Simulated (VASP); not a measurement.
# BeTe (F-43m) in VASP: further runs, part 2 of 2

VASP 6.6.1. The steps go on from the part before.

## Step 3: Single point, PBE

The input, INCAR:

```
PREC = Accurate
ENCUT = 600
EDIFF = 1E-6
ISMEAR = 0
SIGMA = 0.01
LREAL = F
LASPH = T
NELM = 120
ALGO = Normal
ISIF = 2
LWAVE = F
LCHARG = F
GGA = PE
NBANDS = 11
GGA_COMPAT = F
```

The input, KPOINTS:

```
Automatic mesh
0
Gamma
  8 8 8
```

The input, POSCAR:

```
BeTe
1.0
    0.0000000000      2.8286228760      2.8286228760
    2.8286228760      0.0000000000      2.8286228760
    2.8286228760      2.8286228760      0.0000000000
Be Te
1 1
Direct
    0.0000000000      0.0000000000      0.0000000000
    0.2500000000      0.2500000000      0.2500000000
```

Potentials or basis: VASP PAW PBE potentials, release 64 (Be, Te).

The run is started by

```console
> cat potpaw_PBE.64/Be/POTCAR potpaw_PBE.64/Te/POTCAR > POTCAR
> mpirun -np 1 vasp_std > vasp.out
```

OUTCAR:

```text
PREC = Accurate
   ENCUT = 600
   EDIFF = 1E-6
   ISMEAR = 0
   LREAL = F
   LASPH = T
   NELM = 120
   ISIF = 2
   GGA = PE

 ion  position               nearest neighbor table
   1  0.000  0.000  0.000-   2 2.45   2 2.45   2 2.45   2 2.45
   2  0.250  0.250  0.250-   1 2.45   1 2.45   1 2.45   1 2.45

  LATTYP: Found a face centered cubic cell.
 ALAT       =     5.6572457520

  Lattice vectors:

 A1 = (   0.0000000000,   2.8286228760,   2.8286228760)
 A2 = (   2.8286228760,   0.0000000000,   2.8286228760)
 A3 = (   2.8286228760,   2.8286228760,   0.0000000000)

Analysis of symmetry for initial positions (statically):
=====================================================================
 Subroutine PRICEL returns:
 Original cell was already a primitive cell.

 Routine SETGRP: Setting up the symmetry group for a
 face centered cubic supercell.

 Subroutine GETGRP returns: Found 24 space group operations
 (whereof 24 operations were pure point group operations)
 out of a pool of 48 trial point group operations.

The static configuration has the point symmetry T_d .

Analysis of symmetry for dynamics (positions and initial velocities):
=====================================================================
 Subroutine PRICEL returns:
 Original cell was already a primitive cell.

 Routine SETGRP: Setting up the symmetry group for a
 face centered cubic supercell.

 Subroutine GETGRP returns: Found 24 space group operations
 (whereof 24 operations were pure point group operations)
 out of a pool of 48 trial point group operations.

The dynamic configuration has the point symmetry T_d .

 Subroutine INISYM returns: Found 24 space group operations
 (whereof 24 operations are pure point group operations),
 and found     1 'primitive' translations

----------------------------------------------------------------------------------------

                                     Primitive cell

  volume of cell :      45.2642

  direct lattice vectors                    reciprocal lattice vectors
     0.000000000  2.828622876  2.828622876    -0.176764462  0.176764462  0.176764462
     2.828622876  0.000000000  2.828622876     0.176764462 -0.176764462  0.176764462
     2.828622876  2.828622876  0.000000000     0.176764462  0.176764462 -0.176764462

  length of vectors
     4.000276834  4.000276834  4.000276834     0.306165029  0.306165029  0.306165029

  position of ions in fractional coordinates (direct lattice)
     0.000000000  0.000000000  0.000000000
     0.250000000  0.250000000  0.250000000

  ion indices of the primitive-cell ions
   primitive index   ion index
                 1           1
                 2           2

----------------------------------------------------------------------------------------

 KPOINTS: Automatic mesh

Automatic generation of k-mesh.
 Grid dimensions read from file:
 generate k-points for:    8    8    8

 Generating k-lattice:

  Cartesian coordinates                     Fractional coordinates (reciprocal lattice)
    -0.022095558  0.022095558  0.022095558     0.125000000  0.000000000  0.000000000
     0.022095558 -0.022095558  0.022095558     0.000000000  0.125000000  0.000000000
     0.022095558  0.022095558 -0.022095558     0.000000000  0.000000000  0.125000000

  Length of vectors
     0.038270629  0.038270629  0.038270629

  Shift w.r.t. Gamma in fractional coordinates (k-lattice)
     0.000000000  0.000000000  0.000000000

 Subroutine IBZKPT returns following result:
 ===========================================

 Found     29 irreducible k-points:

 Following reciprocal coordinates:
            Coordinates               Weight
  0.000000  0.000000  0.000000      1.000000
  0.125000  0.000000  0.000000      8.000000
  0.250000  0.000000  0.000000      8.000000
  0.375000  0.000000  0.000000      8.000000
  0.500000  0.000000  0.000000      4.000000
  0.125000  0.125000  0.000000      6.000000
[... 16 lines left out ...]
  0.500000  0.250000  0.125000     48.000000
 -0.375000  0.250000  0.125000     24.000000
 [... further k-points ...]
   k-points           NKPTS =     29   k-points in BZ     NKDIM =     29   number of bands    NBANDS=     11
   number of dos      NEDOS =    301   number of ions     NIONS =      2
   total plane-waves  NPLWV =  32768
   dimension x,y,z NGX =    32 NGY =   32 NGZ =   32
   dimension x,y,z NGXF=    64 NGYF=   64 NGZF=   64
   ions per type =               1   1
   NGX,Y,Z   is equivalent  to a cutoff of  13.30, 13.30, 13.30 a.u.
   NGXF,Y,Z  is equivalent  to a cutoff of  26.60, 26.60, 26.60 a.u.
 SYSTEM =  unknown system
   PREC   = accura    normal or accurate (medium, high low for compatibility)
   ISTART =      0    job   : 0-new  1-cont  2-samecut
   ICHARG =      2    charge: 1-file 2-atom 10-const
   ISPIN  =      1    spin polarized calculation?
   LNONCOLLINEAR =      F non collinear calculations
   LSORBIT =      F    spin-orbit coupling
   LASPH  =      T    aspherical Exc in radial PAW
   ENCUT  =  600.0 eV  44.10 Ry    6.64 a.u.   7.99  7.99  7.99*2*pi/ulx,y,z
   NELM   =    120;   NELMIN=  2; NELMDL= -5     # of ELM steps
   EDIFF  = 0.1E-05   stopping-criterion for ELM
   LREAL  =      F    real-space projection
   EDIFFG = 0.1E-04   stopping-criterion for IOM
   NSW    =      0    number of steps for IOM
   IBRION =     -1    ionic relax: 0-MD 1-quasi-New 2-CG
   NFREE  =      0    steps in history (QN), initial steepest desc. (CG)
   ISIF   =      2    stress and relaxation
   ISYM   =      2    0-nonsym 1-usesym 2-fastsym
   POTIM  = 0.5000    time-step for ionic-motion
   TEBEG  =    0.0;   TEEND  =   0.0 temperature during run
   PSTRESS=    0.0 pullay stress
   NELECT =       8.0000    total number of electrons
   NUPDOWN=      -1.0000    fix difference up-down
   EMIN   =  10.00;   EMAX   =-10.00  energy-range for DOS
   EFERMI =   0.00;   METHOD = LEGACY
   ISMEAR =     0;   SIGMA  =   0.01  broadening in eV -4-tet -1-fermi 0-gaus
   EFERMI_NEDOS =   21; number of points for ismear=-14 and -15
   IALGO  =     38    algorithm
   IMIX   =      4    mixing-type and parameters
     AMIX     =   0.40;   BMIX     =  1.00
     AMIX_MAG =   1.60;   BMIX_MAG =  1.00
  volume/ion in A,a.u.               =      22.63       152.73
  Fermi-wavevector in a.u.,A,eV,Ry     =   0.918727  1.736142 11.484122  0.844059
  Thomas-Fermi vector in A             =   2.043841
   LORBIT       =      0    0 simple, 1 ext, 2 COOP (PROOUT), +10 PAW based schemes
   GGA     = PE    functional components
   LHFCALC =     F    Hartree Fock is set to
   AEXX    =    0.0000 exact exchange contribution
   IVDW    =     0    specifies the selected vdW correction
   LEPSILON=     F    determine dielectric tensor
   LRPA    =     F    only Hartree local field effects (RPA)
 non-spin polarized calculation
 Gauss-broadening in eV      SIGMA  =   0.01
  energy-cutoff  :      600.00
  volume of cell :       45.26
 maximum number of plane-waves:      1540
   NGX = 15   NGY = 15   NGZ = 15

 number of electron       8.0000000 magnetization

 Free energy of the ion-electron system (eV)
  ---------------------------------------------------
  ext. energy  EPLUGINS =         0.00000000
  ---------------------------------------------------
  free energy    TOTEN  =        -7.62426229 eV

  energy without entropy =       -7.62426229  energy(sigma->0) =       -7.62426229

 E-fermi :   5.0654     XC(G=0):  -9.0029

 val. band max:        4.9469416804   @ k =   0.0000   0.0000   0.0000
 cond. band min:       6.9531784396   @ k =   0.5000   0.5000   0.0000
 fundamental gap:      2.0062367591
 Fermi energy:         5.0654144454

 k-point     1 :       0.0000    0.0000    0.0000
  band No.  band energies     occupation
      1      -7.2623      2.00000
      2       4.9469      2.00000
      3       4.9469      2.00000
      4       4.9469      2.00000
      5       8.5677      0.00000
      6       8.5677      0.00000
      7       8.5677      0.00000
      8       8.6706      0.00000
      9      13.2436      0.00000
     10      15.1635      0.00000
     11      15.1635      0.00000
[... 309 lines left out ...]
 k-point    24 :      -0.3750    0.2500    0.1250
  band No.  band energies     occupation
      1      -5.7170      2.00000
      2      -0.0951      2.00000
      3       2.0991      2.00000
      4       3.0807      2.00000
      5       9.1323      0.00000
      6       9.3381      0.00000
      7      11.5717      0.00000
      8      12.6546      0.00000
      9      13.4281      0.00000
     10      16.4756      0.00000
     11      16.8143      0.00000

 [... further k-points ...]
[... 5 lines left out ...]
  --------------------------------------------------------------------------------------
  -------------------------------------------------------------------------------------
  Total        0.0951301      0.0951301      0.0951301      0.0000000     -0.0000000      0.0000000
  in kB        3.3672346      3.3672346      3.3672346      0.0000000     -0.0000000      0.0000000
  external PRESSURE =       3.3672346 kB  Pullay stress =       0.0000000 kB

 VOLUME and BASIS-vectors are now :
 -----------------------------------------------------------------------------
  energy-cutoff  :      600.00
  volume of cell :       45.26
      direct lattice vectors                 reciprocal lattice vectors
     0.000000000  2.828622876  2.828622876    -0.176764462  0.176764462  0.176764462
     2.828622876  0.000000000  2.828622876     0.176764462 -0.176764462  0.176764462
     2.828622876  2.828622876  0.000000000     0.176764462  0.176764462 -0.176764462

 POSITION                                       TOTAL-FORCE (eV/Angst)
 -----------------------------------------------------------------------------------
      0.00000      0.00000      0.00000         0.000000      0.000000     -0.000000
      1.41431      1.41431      1.41431        -0.000000     -0.000000      0.000000
 -----------------------------------------------------------------------------------
    total drift:                                0.000000      0.000000      0.000000

  FREE ENERGIE OF THE ION-ELECTRON SYSTEM (eV)
  ---------------------------------------------------
  free  energy   TOTEN  =        -7.6242622859 eV

  energy  without entropy=       -7.6242622859  energy(sigma->0) =       -7.62426229
```

OSZICAR:

```text
N       E                     dE             d eps       ncg     rms          rms(c)
DAV:   1     0.207153462073E+02    0.20715E+02   -0.34936E+03   638   0.650E+02
DAV:   2    -0.661630123564E+01   -0.27332E+02   -0.26154E+02   851   0.948E+01
DAV:   3    -0.773555594558E+01   -0.11193E+01   -0.11174E+01   833   0.207E+01
DAV:   4    -0.774719166947E+01   -0.11636E-01   -0.11634E-01   759   0.243E+00
DAV:   5    -0.774742392442E+01   -0.23225E-03   -0.23225E-03   822   0.331E-01    0.405E+00
DAV:   6    -0.765207056479E+01    0.95353E-01   -0.11135E-01   746   0.135E+00    0.243E+00
DAV:   7    -0.762325095601E+01    0.28820E-01   -0.96573E-02   751   0.137E+00    0.458E-01
DAV:   8    -0.762394653462E+01   -0.69558E-03   -0.59888E-03   716   0.447E-01    0.755E-02
DAV:   9    -0.762419300431E+01   -0.24647E-03   -0.31675E-04   762   0.106E-01    0.300E-02
DAV:  10    -0.762425777427E+01   -0.64770E-04   -0.80359E-05   708   0.465E-02    0.153E-02
DAV:  11    -0.762425986076E+01   -0.20865E-05   -0.23409E-06   846   0.918E-03    0.107E-02
DAV:  12    -0.762426221050E+01   -0.23497E-05   -0.50810E-06   683   0.130E-02    0.673E-03
DAV:  13    -0.762426228594E+01   -0.75448E-07   -0.33132E-08   497   0.140E-03
   1 F= -.76242623E+01 E0= -.76242623E+01  d E =-.365227E-65
```

Wall time 22 s (1 thread of Intel Xeon 8259CL, shared host); peak memory 0.18 GiB.

Results:

| Quantity | Value |
| --- | --- |
| Free energy | -7.6243 eV |
| Pressure | 0.3 GPa |
| Band gap on the k mesh | 2.01 eV, indirect (least direct gap 3.62 eV) |

Levels at points of the mesh, in eV from the valence-band top:
| k point | band 1 | band 2 | band 3 | band 4 | band 5 | band 6 | band 7 | band 8 | band 9 |
| --- | --- | --- | --- | --- | --- | --- | --- | --- | --- |
| (0.00, 0.00, 0.00) | -12.21 | 0.00 | 0.00 | 0.00 | 3.62 | 3.62 | 3.62 | 3.72 | 8.30 |
| (0.50, 0.00, 0.00) | -10.90 | -5.46 | -1.11 | -1.11 | 3.04 | 4.60 | 4.60 | 7.82 | 10.88 |
| (0.50, 0.50, 0.00) | -10.42 | -5.04 | -2.59 | -2.59 | 2.01 | 2.68 | 9.62 | 9.62 | 11.47 |

Caveat: spin-orbit coupling is left out, which moves the levels of the heavy elements.
